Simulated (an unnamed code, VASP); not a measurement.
# One calculation of Ba, two programs

```
Ba
1.0
     3.54714   -7.49795    0.00000
     3.54714    7.49795    0.00000
     0.00000    0.00000    4.34108
Ba
4
Direct
  0.12844 0.87156 0.00031
  0.62844 0.37156 0.49969
  0.87156 0.12844 0.99969
  0.37156 0.62844 0.50031
```

Alike in both runs: functional PBEsol; k mesh 8 × 8 × 8; occupations gaussian, width 0.1 eV; no spin polarisation.

The unnamed code relaxed the structure, and its values are those at the end. VASP's run is a single point on that final structure, the one shown.

```csv
,VASP,unnamed code
version,VASP 6.6.1,unnamed code
potentials or method,"VASP PAW PBE potentials, release 64 (Ba_sv)","scalar-relativistic, plane waves, PAW"
plane-wave cutoff (eV),520,420
valence electrons in the cell,40,40
```

```csv
,VASP,unnamed code,unnamed code less VASP
gap on the k mesh at the Fermi level (eV),none,none,-
pressure (GPa),0.1,0.0,-0.10
rms of the force components (eV/Å),0.004,0.001,-0.0029
```

VASP's potentials were made for PBE, not for PBEsol. A gap of «none» marks a metal or a gap that the smearing closes.

Spin-orbit coupling is off throughout.
